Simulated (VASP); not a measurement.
Here is a VASP 6.6.1 calculation.

File POSCAR:

```
ErTmN2
1.0
    2.4125000000      2.4125000000      0.0000000000
   -2.4125000000      2.4125000000      0.0000000000
    0.0000000000      0.0000000000      4.8250000000
Er Tm N
1 1 2
Direct
    0.0000000000      0.0000000000      0.0000000000
    0.5000000000      0.5000000000      0.5000000000
    0.5000000000      0.5000000000      0.0000000000
    0.0000000000      0.0000000000      0.5000000000
```

The input INCAR.step1:

```
SYSTEM = ErTmN2
PREC = Accurate
ENCUT = 800
ISMEAR = -1
SIGMA = 0.1
LREAL = .False.
LASPH = .True.
NELM = 200
NBANDS = 36
GGA = PE
ALGO = Normal
EDIFF = 1E-5
LWAVE = .True.
LCHARG = .False.
GGA_COMPAT = .False.
LMAXMIX = 6
```

INCAR.step2

```
SYSTEM = ErTmN2
PREC = Accurate
ENCUT = 800
EDIFF = 1E-6
ISMEAR = -1
SIGMA = 0.1
LREAL = .False.
LASPH = .True.
NELM = 200
ALGO = Normal
ISIF = 2
LWAVE = .False.
LCHARG = .True.
METAGGA = R2SCAN
LMIXTAU = .True.
LELF = .True.
LVHAR = .True.
NBANDS = 36
ISTART = 1
GGA_COMPAT = .False.
LMAXMIX = 6
```

KPOINTS

```
regular mesh
0
Gamma
  2 2 2
  0 0 0
```

Potentials or basis: VASP PAW PBE potentials, release 64 (Er, Tm, N).

The run is started by

```console
$ cat potpaw_PBE.64/Er/POTCAR potpaw_PBE.64/Tm/POTCAR potpaw_PBE.64/N/POTCAR > POTCAR
$ cp INCAR.step1 INCAR
$ mpirun -np 1 vasp_std > vasp.out
$ cp INCAR.step2 INCAR
$ mpirun -np 1 vasp_std > vasp.out
```

**Question.** Predict the band gap on the k mesh.

**Answer.** Zero (an odd number of electrons rules out a gap without spin polarisation).

**Question.** Estimate the pressure.

**Answer.** -4.5 GPa.

Stress tensor (GPa, compression positive):
```
-5.91  0.00  0.00
 0.00 -5.91  0.00
 0.00  0.00 -1.61
```

Caveat: the k points lie up to 0.92 Å⁻¹ apart, too coarse for converged energies and pressures of a metal; the PAW data sets were made with another functional, which shifts forces and pressure a little; spin-orbit coupling is left out, which moves the levels of the heavy elements; an odd number of electrons without spin polarisation forces a metal; a magnetic or distorted state may lie lower; the run has no spin polarisation; semilocal functionals describe open f shells poorly, which spoils levels, moments and volumes. Spin polarisation is off, so any magnetic state and its effect on volume and gap are missing.

The r2SCAN single point behind this (4 atoms in its input) took 16 min of wall time on one MPI rank of Intel Xeon 8259CL. The host was shared with other jobs, which can slow a run.
